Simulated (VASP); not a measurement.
# MgO (Fm-3m) in VASP: single point with PBE

Aim: the single point of MgO with PBE.

All numbers are computed with VASP 6.6.1; they aren't measurements. Logs are shortened: lines on timing, memory, paths and dates and some standing lists are left out, and cuts for length are marked.

**Measured values to compare with.**

“Electronic structure of alkaline earth and post-transition metal oxides”, 2009, arxiv:0908.1581 quotes, for a bulk crystal of MgO: band gap 7.83 eV.

The results are compared with them further down.

## 1. The cell of the first run

Symmetry: Fm-3m, No. 225, cubic system. Conventional cell: a = 4.254 Å, b = 4.254 Å, c = 4.254 Å, α = 90.00°, β = 90.00°, γ = 90.00°. Within 2.8 Å of Mg (site symmetry m-3m) lie 6 O at 2.13 Å. O (site symmetry m-3m) has 6 Mg at 2.13 Å within 2.8 Å.

## 2. Single point, PBE

INCAR reads:

```
  PREC = Accurate
  ENCUT = 840
  EDIFF = 1E-6
  ISMEAR = 0
  SIGMA = 0.02
  LREAL = F
  LASPH = T
  NELM = 120
  ALGO = Normal
  ISIF = 2
  LWAVE = F
  LCHARG = F
  GGA = PE
  NBANDS = 15
  GGA_COMPAT = F
```

KPOINTS reads:

```
regular mesh
0
Gamma
  10 10 10
```

POSCAR reads:

```
MgO
1.0
    0.0000000000      2.1268522575      2.1268522575
    2.1268522575      0.0000000000      2.1268522575
    2.1268522575      2.1268522575      0.0000000000
Mg O
1 1
Direct
    0.0000000000      0.0000000000      0.0000000000
    0.5000000000      0.5000000000      0.5000000000
```

Potentials or basis: VASP PAW PBE potentials, release 64 (Mg_sv, O).

The run is started by

```console
cat potpaw_PBE.64/Mg_sv/POTCAR potpaw_PBE.64/O/POTCAR > POTCAR
mpirun -np 1 vasp_std > vasp.out
```

OUTCAR:

```text
PREC = Accurate
   ENCUT = 840
   EDIFF = 1E-6
   ISMEAR = 0
   LREAL = F
   LASPH = T
   NELM = 120
   ISIF = 2
   GGA = PE

 ion  position               nearest neighbor table
   1  0.000  0.000  0.000-   2 2.13   2 2.13   2 2.13   2 2.13   2 2.13   2 2.13
   2  0.500  0.500  0.500-   1 2.13   1 2.13   1 2.13   1 2.13   1 2.13   1 2.13

  LATTYP: Found a face centered cubic cell.
 ALAT       =     4.2537045150

  Lattice vectors:

 A1 = (   0.0000000000,   2.1268522575,   2.1268522575)
 A2 = (   2.1268522575,   0.0000000000,   2.1268522575)
 A3 = (   2.1268522575,   2.1268522575,   0.0000000000)

Analysis of symmetry for initial positions (statically):
=====================================================================
 Subroutine PRICEL returns:
 Original cell was already a primitive cell.

 Routine SETGRP: Setting up the symmetry group for a
 face centered cubic supercell.

 Subroutine GETGRP returns: Found 48 space group operations
 (whereof 48 operations were pure point group operations)
 out of a pool of 48 trial point group operations.

The static configuration has the point symmetry O_h .

Analysis of symmetry for dynamics (positions and initial velocities):
=====================================================================
 Subroutine PRICEL returns:
 Original cell was already a primitive cell.

 Routine SETGRP: Setting up the symmetry group for a
 face centered cubic supercell.

 Subroutine GETGRP returns: Found 48 space group operations
 (whereof 48 operations were pure point group operations)
 out of a pool of 48 trial point group operations.

The dynamic configuration has the point symmetry O_h .

 Subroutine INISYM returns: Found 48 space group operations
 (whereof 48 operations are pure point group operations),
 and found     1 'primitive' translations

----------------------------------------------------------------------------------------

                                     Primitive cell

  volume of cell :      19.2416

  direct lattice vectors                    reciprocal lattice vectors
     0.000000000  2.126852257  2.126852257    -0.235089202  0.235089202  0.235089202
     2.126852257  0.000000000  2.126852257     0.235089202 -0.235089202  0.235089202
     2.126852257  2.126852257  0.000000000     0.235089202  0.235089202 -0.235089202

  length of vectors
     3.007823308  3.007823308  3.007823308     0.407186442  0.407186442  0.407186442

  position of ions in fractional coordinates (direct lattice)
     0.000000000  0.000000000  0.000000000
     0.500000000  0.500000000  0.500000000

  ion indices of the primitive-cell ions
   primitive index   ion index
                 1           1
                 2           2

----------------------------------------------------------------------------------------

 KPOINTS: regular mesh

Automatic generation of k-mesh.
 Grid dimensions read from file:
 generate k-points for:   10   10   10

 Generating k-lattice:

  Cartesian coordinates                     Fractional coordinates (reciprocal lattice)
    -0.023508920  0.023508920  0.023508920     0.100000000  0.000000000  0.000000000
     0.023508920 -0.023508920  0.023508920     0.000000000  0.100000000  0.000000000
     0.023508920  0.023508920 -0.023508920     0.000000000  0.000000000  0.100000000

  Length of vectors
     0.040718644  0.040718644  0.040718644

  Shift w.r.t. Gamma in fractional coordinates (k-lattice)
     0.000000000  0.000000000  0.000000000

 Subroutine IBZKPT returns following result:
 ===========================================

 Found     47 irreducible k-points:

 Following reciprocal coordinates:
            Coordinates               Weight
  0.000000  0.000000  0.000000      1.000000
  0.100000  0.000000  0.000000      8.000000
  0.200000  0.000000  0.000000      8.000000
  0.300000  0.000000  0.000000      8.000000
  0.400000  0.000000  0.000000      8.000000
  0.500000  0.000000  0.000000      4.000000
[... 16 lines left out ...]
  0.300000  0.300000  0.000000      6.000000
  0.400000  0.300000  0.000000     24.000000
 [... further k-points ...]
   k-points           NKPTS =     47   k-points in BZ     NKDIM =     47   number of bands    NBANDS=     15
   number of dos      NEDOS =    301   number of ions     NIONS =      2
   total plane-waves  NPLWV =  21952
   dimension x,y,z NGX =    28 NGY =   28 NGZ =   28
   dimension x,y,z NGXF=    56 NGYF=   56 NGZF=   56
   ions per type =               1   1
   NGX,Y,Z   is equivalent  to a cutoff of  15.48, 15.48, 15.48 a.u.
   NGXF,Y,Z  is equivalent  to a cutoff of  30.95, 30.95, 30.95 a.u.
 SYSTEM =  unknown system
   PREC   = accura    normal or accurate (medium, high low for compatibility)
   ISTART =      0    job   : 0-new  1-cont  2-samecut
   ICHARG =      2    charge: 1-file 2-atom 10-const
   ISPIN  =      1    spin polarized calculation?
   LNONCOLLINEAR =      F non collinear calculations
   LSORBIT =      F    spin-orbit coupling
   LASPH  =      T    aspherical Exc in radial PAW
   ENCUT  =  840.0 eV  61.74 Ry    7.86 a.u.   7.11  7.11  7.11*2*pi/ulx,y,z
   NELM   =    120;   NELMIN=  2; NELMDL= -5     # of ELM steps
   EDIFF  = 0.1E-05   stopping-criterion for ELM
   LREAL  =      F    real-space projection
   EDIFFG = 0.1E-04   stopping-criterion for IOM
   NSW    =      0    number of steps for IOM
   IBRION =     -1    ionic relax: 0-MD 1-quasi-New 2-CG
   NFREE  =      0    steps in history (QN), initial steepest desc. (CG)
   ISIF   =      2    stress and relaxation
   ISYM   =      2    0-nonsym 1-usesym 2-fastsym
   POTIM  = 0.5000    time-step for ionic-motion
   TEBEG  =    0.0;   TEEND  =   0.0 temperature during run
   PSTRESS=    0.0 pullay stress
   NELECT =      16.0000    total number of electrons
   NUPDOWN=      -1.0000    fix difference up-down
   EMIN   =  10.00;   EMAX   =-10.00  energy-range for DOS
   EFERMI =   0.00;   METHOD = LEGACY
   ISMEAR =     0;   SIGMA  =   0.02  broadening in eV -4-tet -1-fermi 0-gaus
   EFERMI_NEDOS =   21; number of points for ismear=-14 and -15
   IALGO  =     38    algorithm
   IMIX   =      4    mixing-type and parameters
     AMIX     =   0.40;   BMIX     =  1.00
     AMIX_MAG =   1.60;   BMIX_MAG =  1.00
  volume/ion in A,a.u.               =       9.62        64.92
  Fermi-wavevector in a.u.,A,eV,Ry     =   1.539457  2.909152 32.244817  2.369927
  Thomas-Fermi vector in A             =   2.645682
   LORBIT       =      0    0 simple, 1 ext, 2 COOP (PROOUT), +10 PAW based schemes
   GGA     = PE    functional components
   LHFCALC =     F    Hartree Fock is set to
   AEXX    =    0.0000 exact exchange contribution
   IVDW    =     0    specifies the selected vdW correction
   LEPSILON=     F    determine dielectric tensor
   LRPA    =     F    only Hartree local field effects (RPA)
 non-spin polarized calculation
 Gauss-broadening in eV      SIGMA  =   0.02
  energy-cutoff  :      840.00
  volume of cell :       19.24
 maximum number of plane-waves:      1090
   NGX = 15   NGY = 15   NGZ = 15

 number of electron      15.9999997 magnetization

 Free energy of the ion-electron system (eV)
  ---------------------------------------------------
  ext. energy  EPLUGINS =         0.00000000
  ---------------------------------------------------
  free energy    TOTEN  =       -11.88480049 eV

  energy without entropy =      -11.88480049  energy(sigma->0) =      -11.88480049

 E-fermi :   2.8836     XC(G=0): -11.2434

 val. band max:        2.7067105318   @ k =   0.0000   0.0000   0.0000
 cond. band min:       7.1653305137   @ k =   0.0000   0.0000   0.0000
 fundamental gap:      4.4586199819
 Fermi energy:         2.8835933440

 k-point     1 :       0.0000    0.0000    0.0000
  band No.  band energies     occupation
      1     -69.6649      2.00000
      2     -36.3931      2.00000
      3     -36.3931      2.00000
      4     -36.3931      2.00000
      5     -14.3944      2.00000
      6       2.7067      2.00000
      7       2.7067      2.00000
      8       2.7067      2.00000
      9       7.1653      0.00000
     10      18.3446      0.00000
     11      18.3446      0.00000
     12      18.3446      0.00000
     13      22.1801      0.00000
     14      23.9279      0.00000
     15      23.9279      0.00000

 k-point     2 :       0.1000    0.0000    0.0000
  band No.  band energies     occupation
      1     -69.6641      2.00000
      2     -36.4004      2.00000
      3     -36.3938      2.00000
      4     -36.3938      2.00000
      5     -14.2914      2.00000
      6       2.0620      2.00000
      7       2.6425      2.00000
      8       2.6425      2.00000
      9       7.7964      0.00000
     10      17.1032      0.00000
     11      18.5738      0.00000
     12      18.5738      0.00000
     13      23.1675      0.00000
     14      23.1675      0.00000
     15      23.7851      0.00000

 k-point     3 :       0.2000    0.0000    0.0000
  band No.  band energies     occupation
      1     -69.6623      2.00000
      2     -36.4197      2.00000
      3     -36.3958      2.00000
      4     -36.3958      2.00000
      5     -14.0094      2.00000
      6       0.7725      2.00000
      7       2.4794      2.00000
      8       2.4794      2.00000
      9       8.9944      0.00000
     10      15.5831      0.00000
     11      19.0230      0.00000
     12      19.0230      0.00000
     13      22.4704      0.00000
     14      22.4704      0.00000
     15      24.5471      0.00000
[... 343 lines left out ...]
 k-point    23 :       0.3000    0.3000    0.0000
  band No.  band energies     occupation
      1     -69.6582      2.00000
      2     -36.4376      2.00000
      3     -36.4098      2.00000
      4     -36.4098      2.00000
      5     -13.4505      2.00000
      6      -0.3574      2.00000
      7       1.8047      2.00000
      8       1.8047      2.00000
      9      11.2660      0.00000
     10      13.0824      0.00000
     11      16.8406      0.00000
     12      20.3017      0.00000
     13      20.3017      0.00000
     14      26.5277      0.00000
     15      29.5103      0.00000

 k-point    24 :       0.4000    0.3000    0.0000
  band No.  band energies     occupation
      1     -69.6568      2.00000
      2     -36.4471      2.00000
      3     -36.4148      2.00000
      4     -36.4127      2.00000
      5     -13.2203      2.00000
      6      -0.7581      2.00000
      7       1.4525      2.00000
      8       1.6629      2.00000
      9      12.0078      0.00000
     10      12.7961      0.00000
     11      16.0196      0.00000
     12      20.5185      0.00000
     13      20.7187      0.00000
     14      27.2384      0.00000
     15      29.1169      0.00000

 [... further k-points ...]

------------------------ aborting loop because EDIFF is reached ----------------------------------------

  FORCE on cell =-STRESS in cart. coord.  units (eV):
  Direction    XX          YY          ZZ          XY          YZ          ZX
  --------------------------------------------------------------------------------------
  -------------------------------------------------------------------------------------
  Total        0.0060585      0.0060585      0.0060585      0.0000000      0.0000000      0.0000000
  in kB        0.5044706      0.5044706      0.5044706      0.0000000      0.0000000      0.0000000
  external PRESSURE =       0.5044706 kB  Pullay stress =       0.0000000 kB

 VOLUME and BASIS-vectors are now :
 -----------------------------------------------------------------------------
  energy-cutoff  :      840.00
  volume of cell :       19.24
      direct lattice vectors                 reciprocal lattice vectors
     0.000000000  2.126852257  2.126852257    -0.235089202  0.235089202  0.235089202
     2.126852257  0.000000000  2.126852257     0.235089202 -0.235089202  0.235089202
     2.126852257  2.126852257  0.000000000     0.235089202  0.235089202 -0.235089202

 POSITION                                       TOTAL-FORCE (eV/Angst)
 -----------------------------------------------------------------------------------
      0.00000      0.00000      0.00000        -0.000000     -0.000000     -0.000000
      2.12685      2.12685      2.12685         0.000000      0.000000      0.000000
 -----------------------------------------------------------------------------------
    total drift:                                0.000000      0.000000      0.000000

  FREE ENERGIE OF THE ION-ELECTRON SYSTEM (eV)
  ---------------------------------------------------
  free  energy   TOTEN  =       -11.8848004919 eV

  energy  without entropy=      -11.8848004919  energy(sigma->0) =      -11.88480049
```

Run time: 9.4 s. Hardware: 1 thread of Intel Xeon 6975P-C (Granite Rapids), shared host; peak memory 0.16 GiB.

What came out:

- Free energy: -11.8848 eV
- Pressure: 0.1 GPa
- Band gap on the k mesh: 4.46 eV

## 3. How close it comes

Step 2. A measured gap of MgO is 7.83 eV (quoted in “Electronic structure of alkaline earth and post-transition metal oxides”, 2009, arxiv:0908.1581); the calculated 4.46 eV misses it by -3.37 eV. The value is that of PBE, without temperature or zero-point motion. Semilocal functionals fall short of measured gaps as a rule.
